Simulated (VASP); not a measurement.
# PaSb (P6_3/mmc) in VASP: relaxation of shape and atoms at fixed volume with PBE+U

Aim: the relaxation of shape and atoms at fixed volume of PaSb with PBE+U.

Everything below comes from runs of VASP 6.6.1. Logs are shortened: lines on timing, memory, paths and dates and some standing lists are left out, and cuts for length are marked.

## 1. The cell of the first run

Symmetry: P6_3/mmc, No. 194, hexagonal system. The conventional cell has a = 4.816 Å, b = 4.816 Å, c = 6.713 Å, α = 90.00°, β = 90.00°, γ = 120.00°. Within 4.3 Å of Pa (site symmetry -3m) lie 6 Sb at 3.25 Å and 2 Pa at 3.36 Å. Within 4.4 Å of Sb (site symmetry -6m2) lie 6 Pa at 3.25 Å and 6 Sb at 4.36 Å.

## 2. Relaxation of shape and atoms at fixed volume, PBE+U, collinear spin

INCAR

```
PREC = Accurate
ENCUT = 500
EDIFF = 1E-7
ISMEAR = 0
SIGMA = 0.05
LREAL = F
LASPH = T
NELM = 200
ALGO = Normal
ISIF = 4
LWAVE = F
LCHARG = F
ISPIN = 2
MAGMOM = 1.16 1.13 0 0
LORBIT = 11
LMAXMIX = 6
LDAU = T
LDAUTYPE = 2
LDAUL = 3 -1
LDAUU = 3 0
LDAUJ = 0 0
LDAUPRINT = 1
GGA = PE
IBRION = 2
NSW = 60
EDIFFG = -0.04
GGA_COMPAT = F
NELMIN = 4
```

KPOINTS

```
Automatic mesh
0
Gamma
  4 4 4
```

POSCAR

```
PaSb
1.0
    4.8162753993      0.0000000000      0.0000000000
   -2.4081376997      4.1710168474      0.0000000000
    0.0000000000      0.0000000000      6.7127087909
Pa Sb
2 2
Direct
    0.0000000000      0.0000000000      0.0000000000
    0.0000000000      0.0000000000      0.5000000000
    0.3333333333      0.6666666667      0.2500000000
    0.6666666667      0.3333333333      0.7500000000
```

Potentials or basis: VASP PAW PBE potentials, release 64 (Pa, Sb).

Run with:

```bash
cat potpaw_PBE.64/Pa/POTCAR potpaw_PBE.64/Sb/POTCAR > POTCAR
mpirun -np 1 vasp_std > vasp.out
```

OUTCAR:

```text
PREC = Accurate
   ENCUT = 500
   EDIFF = 1E-7
   ISMEAR = 0
   LREAL = F
   LASPH = T
   NELM = 200
   ISIF = 4
   ISPIN = 2
   LORBIT = 11
   GGA = PE
   IBRION = 2
   NSW = 60
   EDIFFG = -0.04
   NELMIN = 4

 ion  position               nearest neighbor table
   1  0.000  0.000  0.000-   3 3.25   4 3.25   4 3.25   3 3.25   4 3.25   3 3.25   2 3.36   2 3.36

   2  0.000  0.000  0.500-   3 3.25   4 3.25   4 3.25   3 3.25   4 3.25   3 3.25   1 3.36   1 3.36

   3  0.333  0.667  0.250-   1 3.25   2 3.25   1 3.25   2 3.25   1 3.25   2 3.25
   4  0.667  0.333  0.750-   1 3.25   2 3.25   1 3.25   2 3.25   1 3.25   2 3.25

  LATTYP: Found a hexagonal cell.
 ALAT       =     4.8162753993
 C/A-ratio  =     1.3937551810

  Lattice vectors:

 A1 = (   4.8162753993,   0.0000000000,   0.0000000000)
 A2 = (  -2.4081376997,   4.1710168474,   0.0000000000)
 A3 = (   0.0000000000,   0.0000000000,   6.7127087909)

Analysis of symmetry for initial positions (statically):
=====================================================================
 Subroutine PRICEL returns:
 Original cell was already a primitive cell.

 Routine SETGRP: Setting up the symmetry group for a
 hexagonal supercell.

 Subroutine GETGRP returns: Found 24 space group operations
 (whereof 12 operations were pure point group operations)
 out of a pool of 24 trial point group operations.

The static configuration has the point symmetry D_3d.
 The point group associated with its full space group is D_6h.

Analysis of symmetry for dynamics (positions and initial velocities):
=====================================================================
 Subroutine PRICEL returns:
 Original cell was already a primitive cell.

 Routine SETGRP: Setting up the symmetry group for a
 hexagonal supercell.

 Subroutine GETGRP returns: Found 24 space group operations
 (whereof 12 operations were pure point group operations)
 out of a pool of 24 trial point group operations.

The dynamic configuration has the point symmetry D_3d.
 The point group associated with its full space group is D_6h.

Analysis of structural, dynamic, and magnetic symmetry:
=====================================================================
 Subroutine PRICEL returns:
 Original cell was already a primitive cell.

 Routine SETGRP: Setting up the symmetry group for a
 hexagonal supercell.

 Subroutine GETGRP returns: Found 12 space group operations
[... 254 lines left out ...]
  o =  0.0216  v =  0.0000  0.0000  0.0000  0.0000  0.0000  0.0000  0.0000  0.0000 -0.5136  0.3983  0.0000  0.2914 -0.7019 -0.0000      0.0000  0.0000  0.0000  0.0000  0.0000  0.0000  0.0000  0.0000  0.0000  0.0000  0.0000  0.0000  0.0000  0.0000
  o =  0.0216  v =  0.0000  0.0000  0.0000  0.0000  0.0000  0.0000  0.0000  0.0000 -0.7019 -0.2914  0.0000  0.3983  0.5136  0.0000      0.0000  0.0000  0.0000  0.0000  0.0000  0.0000  0.0000  0.0000  0.0000  0.0000  0.0000  0.0000  0.0000  0.0000
  o =  0.0258  v =  0.0000 -0.0000  0.0000 -0.0000  0.0000 -0.0000  1.0000  0.0000  0.0000  0.0000  0.0000  0.0000  0.0000  0.0000      0.0000  0.0000  0.0000  0.0000  0.0000  0.0000  0.0000  0.0000  0.0000  0.0000  0.0000  0.0000  0.0000  0.0000
  o =  0.0279  v = -0.0000  0.5277 -0.3618 -0.0000 -0.2645  0.7216  0.0000  0.0000  0.0000  0.0000  0.0000  0.0000  0.0000  0.0000      0.0000  0.0000  0.0000  0.0000  0.0000  0.0000  0.0000  0.0000  0.0000  0.0000  0.0000  0.0000  0.0000  0.0000
  o =  0.0279  v = -0.0000  0.7216  0.2645 -0.0000 -0.3618 -0.5277 -0.0000  0.0000  0.0000  0.0000  0.0000  0.0000  0.0000  0.0000      0.0000  0.0000  0.0000  0.0000  0.0000  0.0000  0.0000  0.0000  0.0000  0.0000  0.0000  0.0000  0.0000  0.0000
  o =  0.0285  v =  0.0000  0.0000  0.0000  0.0000  0.0000  0.0000  0.0000 -0.8304 -0.0000 -0.0000 -0.5572  0.0000  0.0000  0.0000      0.0000  0.0000  0.0000  0.0000  0.0000  0.0000  0.0000  0.0000  0.0000  0.0000  0.0000  0.0000  0.0000  0.0000
  o =  0.0343  v =  0.8334  0.0000  0.0000  0.5527 -0.0000 -0.0000 -0.0000  0.0000  0.0000  0.0000  0.0000  0.0000  0.0000  0.0000      0.0000  0.0000  0.0000  0.0000  0.0000  0.0000  0.0000  0.0000  0.0000  0.0000  0.0000  0.0000  0.0000  0.0000
  o =  0.5451  v =  0.0000  0.2647  0.7213  0.0000  0.5281  0.3616 -0.0000  0.0000  0.0000  0.0000  0.0000  0.0000  0.0000  0.0000      0.0000  0.0000  0.0000  0.0000  0.0000  0.0000  0.0000  0.0000  0.0000  0.0000  0.0000  0.0000  0.0000  0.0000
  o =  0.5451  v = -0.0000 -0.3616  0.5281 -0.0000 -0.7213  0.2647 -0.0000  0.0000  0.0000  0.0000  0.0000  0.0000  0.0000  0.0000      0.0000  0.0000  0.0000  0.0000  0.0000  0.0000  0.0000  0.0000  0.0000  0.0000  0.0000  0.0000  0.0000  0.0000

atom =   2  type =  1  l = 3

 onsite density matrix

spin component  1

  0.0260 -0.0000 -0.0000 -0.0126  0.0000  0.0000 -0.0000
 -0.0000  0.1317 -0.0000  0.0000 -0.2071 -0.0000  0.0000
 -0.0000 -0.0000  0.4413  0.0000 -0.0000 -0.2071 -0.0000
 -0.0126  0.0000  0.0000  0.0153 -0.0000 -0.0000  0.0000
  0.0000 -0.2071 -0.0000 -0.0000  0.4413  0.0000 -0.0000
  0.0000 -0.0000 -0.2071 -0.0000  0.0000  0.1317  0.0000
 -0.0000  0.0000 -0.0000  0.0000 -0.0000  0.0000  0.0258

spin component  2

  0.0207 -0.0000 -0.0000 -0.0116  0.0000  0.0000 -0.0000
 -0.0000  0.0182  0.0000  0.0000  0.0059  0.0000 -0.0000
 -0.0000  0.0000  0.0112 -0.0000 -0.0000  0.0059 -0.0000
 -0.0116  0.0000 -0.0000  0.0112  0.0000 -0.0000  0.0000
  0.0000  0.0059 -0.0000  0.0000  0.0112 -0.0000 -0.0000
  0.0000  0.0000  0.0059 -0.0000 -0.0000  0.0182 -0.0000
 -0.0000 -0.0000 -0.0000  0.0000 -0.0000 -0.0000  0.0111

 occupancies and eigenvectors

  o =  0.0034  v =  0.0000  0.0000  0.0000  0.0000  0.0000  0.0000  0.0000  0.5572 -0.0000  0.0000  0.8304 -0.0000  0.0000 -0.0000      0.0000  0.0000  0.0000  0.0000  0.0000  0.0000  0.0000  0.0000  0.0000  0.0000  0.0000  0.0000  0.0000  0.0000
  o =  0.0069  v = -0.5527  0.0000 -0.0000 -0.8334  0.0000 -0.0000  0.0000  0.0000  0.0000  0.0000  0.0000  0.0000  0.0000  0.0000      0.0000  0.0000  0.0000  0.0000  0.0000  0.0000  0.0000  0.0000  0.0000  0.0000  0.0000  0.0000  0.0000  0.0000
  o =  0.0078  v =  0.0000  0.0000  0.0000  0.0000  0.0000  0.0000  0.0000 -0.0000 -0.2915  0.7019  0.0000  0.5136 -0.3983  0.0000      0.0000  0.0000  0.0000  0.0000  0.0000  0.0000  0.0000  0.0000  0.0000  0.0000  0.0000  0.0000  0.0000  0.0000
  o =  0.0078  v =  0.0000  0.0000  0.0000  0.0000  0.0000  0.0000  0.0000 -0.0000 -0.3983 -0.5136  0.0000  0.7019  0.2915 -0.0000      0.0000  0.0000  0.0000  0.0000  0.0000  0.0000  0.0000  0.0000  0.0000  0.0000  0.0000  0.0000  0.0000  0.0000
  o =  0.0111  v =  0.0000  0.0000  0.0000  0.0000  0.0000  0.0000  0.0000  0.0000  0.0000 -0.0000 -0.0000 -0.0000  0.0000  1.0000      0.0000  0.0000  0.0000  0.0000  0.0000  0.0000  0.0000  0.0000  0.0000  0.0000  0.0000  0.0000  0.0000  0.0000
  o =  0.0216  v =  0.0000  0.0000  0.0000  0.0000  0.0000  0.0000  0.0000 -0.0000 -0.5138 -0.3982  0.0000 -0.2916 -0.7017  0.0000      0.0000  0.0000  0.0000  0.0000  0.0000  0.0000  0.0000  0.0000  0.0000  0.0000  0.0000  0.0000  0.0000  0.0000
  o =  0.0216  v =  0.0000  0.0000  0.0000  0.0000  0.0000  0.0000  0.0000  0.0000  0.7017 -0.2916 -0.0000  0.3982 -0.5138  0.0000      0.0000  0.0000  0.0000  0.0000  0.0000  0.0000  0.0000  0.0000  0.0000  0.0000  0.0000  0.0000  0.0000  0.0000
  o =  0.0258  v =  0.0000  0.0000  0.0000  0.0000  0.0000  0.0000  1.0000  0.0000  0.0000  0.0000  0.0000  0.0000  0.0000  0.0000      0.0000  0.0000  0.0000  0.0000  0.0000  0.0000  0.0000  0.0000  0.0000  0.0000  0.0000  0.0000  0.0000  0.0000
  o =  0.0279  v =  0.0000  0.5283  0.3614 -0.0000  0.2647  0.7213 -0.0000  0.0000  0.0000  0.0000  0.0000  0.0000  0.0000  0.0000      0.0000  0.0000  0.0000  0.0000  0.0000  0.0000  0.0000  0.0000  0.0000  0.0000  0.0000  0.0000  0.0000  0.0000
  o =  0.0279  v =  0.0000  0.7213 -0.2647 -0.0000  0.3614 -0.5283  0.0000  0.0000  0.0000  0.0000  0.0000  0.0000  0.0000  0.0000      0.0000  0.0000  0.0000  0.0000  0.0000  0.0000  0.0000  0.0000  0.0000  0.0000  0.0000  0.0000  0.0000  0.0000
  o =  0.0285  v =  0.0000  0.0000  0.0000  0.0000  0.0000  0.0000  0.0000 -0.8304  0.0000 -0.0000  0.5572  0.0000 -0.0000  0.0000      0.0000  0.0000  0.0000  0.0000  0.0000  0.0000  0.0000  0.0000  0.0000  0.0000  0.0000  0.0000  0.0000  0.0000
  o =  0.0344  v =  0.8334 -0.0000  0.0000 -0.5527 -0.0000  0.0000 -0.0000  0.0000  0.0000  0.0000  0.0000  0.0000  0.0000  0.0000      0.0000  0.0000  0.0000  0.0000  0.0000  0.0000  0.0000  0.0000  0.0000  0.0000  0.0000  0.0000  0.0000  0.0000
  o =  0.5451  v =  0.0000 -0.2646  0.7214 -0.0000  0.5281 -0.3615 -0.0000  0.0000  0.0000  0.0000  0.0000  0.0000  0.0000  0.0000      0.0000  0.0000  0.0000  0.0000  0.0000  0.0000  0.0000  0.0000  0.0000  0.0000  0.0000  0.0000  0.0000  0.0000
  o =  0.5451  v = -0.0000  0.3615  0.5281  0.0000 -0.7214 -0.2646 -0.0000  0.0000  0.0000  0.0000  0.0000  0.0000  0.0000  0.0000      0.0000  0.0000  0.0000  0.0000  0.0000  0.0000  0.0000  0.0000  0.0000  0.0000  0.0000  0.0000  0.0000  0.0000

--------------------------------------- Ionic step        3  -------------------------------------------

 number of electron      36.0000002 magnetization       2.8749044

 Free energy of the ion-electron system (eV)
  ---------------------------------------------------
  ext. energy  EPLUGINS =         0.00000000
  ---------------------------------------------------
  free energy    TOTEN  =       -25.37759511 eV

  energy without entropy =      -25.37369907  energy(sigma->0) =      -25.37564709

 E-fermi :   7.7278     XC(G=0):  -9.7914

 val. band max:        7.6660801345   @ k =   0.2500   0.0000   0.2500
 cond. band min:       7.7296531337   @ k =   0.2500   0.2500   0.5000
 fundamental gap:      0.0635729993
 Fermi energy:         7.7278479642

 spin component 1

 k-point     1 :       0.0000    0.0000    0.0000
  band No.  band energies     occupation
      1     -35.3044      1.00000
      2     -35.2440      1.00000
      3     -12.0482      1.00000
      4     -11.7665      1.00000
      5     -11.7665      1.00000
      6     -11.6238      1.00000
[... 327 lines left out ...]
     22       8.3003      0.00000
     23       8.6971      0.00000
 Fermi energy:         7.7278479642

 spin component 2

 k-point     1 :       0.0000    0.0000    0.0000
  band No.  band energies     occupation
      1     -34.6007      1.00000
      2     -34.5404      1.00000
      3     -11.3345      1.00000
      4     -11.3331      1.00000
      5     -11.3331      1.00000
      6     -11.1922      1.00000
[... 358 lines left out ...]
  FREE ENERGIE OF THE ION-ELECTRON SYSTEM (eV)
  ---------------------------------------------------
  free  energy   TOTEN  =       -25.3775951106 eV

  energy  without entropy=      -25.3736990688  energy(sigma->0) =      -25.37564709

 reached required accuracy - stopping structural energy minimisation

 total charge

# of ion       s       p       d       f       tot
--------------------------------------------------
    1        2.146   5.838   1.086   1.307  10.377
    2        2.146   5.838   1.086   1.307  10.377
    3        1.115   1.394   0.023   0.000   2.532
    4        1.115   1.394   0.023   0.000   2.532
--------------------------------------------------
tot          6.522  14.465   2.218   2.614  25.819

 magnetization (x)

# of ion       s       p       d       f       tot
--------------------------------------------------
    1        0.022   0.022   0.138   1.107   1.288
    2        0.022   0.022   0.138   1.107   1.288
    3       -0.005  -0.044   0.006   0.000  -0.043
    4       -0.005  -0.044   0.006   0.000  -0.043
--------------------------------------------------
tot          0.033  -0.045   0.288   2.214   2.490
```

Wall time 13 min (1 thread of Intel Xeon 8259CL, shared host); peak memory 0.34 GiB.

Results:

```yaml
Free_energy: -25.3776 eV
Energy_gained_by_relaxing: 14.7 meV/atom
Ionic_steps: 3
Pressure_after_relaxing: -2.7 GPa
Net_moment: 2.87 μB per cell
Site_moments: Pa +1.29; Sb -0.04 μB
Valence_electrons_inside_the_program's_atomic_spheres: Pa 10.38; Sb 2.53
```

Step by step:
```
step  energy change (eV)  largest force (eV/Å)  pressure (GPa)  volume (Å³)
   1              0.0000                0.0002           -3.50       134.85
   2             -0.0294                0.0000           -3.18       134.85
   3             -0.0586                0.0001           -2.67       134.85
```

Final structure:
```
CELL_PARAMETERS angstrom
4.69001 0.00000 0.00000
-2.34501 4.06167 0.00000
0.00000 0.00000 7.07900
ATOMIC_POSITIONS crystal
Pa 0.00000 0.00000 0.00000
Pa 0.00000 0.00000 0.50000
Sb 0.33333 0.66667 0.25000
Sb 0.66667 0.33333 0.75000
```

Eigenvalues of the final occupation matrices:
| site | spin | trace | eigenvalues |
| --- | --- | --- | --- |
| site 1 f | 1 | 1.21 | 0.01 0.03 0.03 0.03 0.03 0.55 0.55 |
| site 1 f | 2 | 0.10 | 0.00 0.01 0.01 0.01 0.02 0.02 0.03 |
| site 2 f | 1 | 1.21 | 0.01 0.03 0.03 0.03 0.03 0.55 0.55 |
| site 2 f | 2 | 0.10 | 0.00 0.01 0.01 0.01 0.02 0.02 0.03 |

Caveat: the k points lie up to 0.39 Å⁻¹ apart in the final cell; spin-orbit coupling is left out, which moves the levels of the heavy elements; the U is typed as a test and isn't derived for this compound.
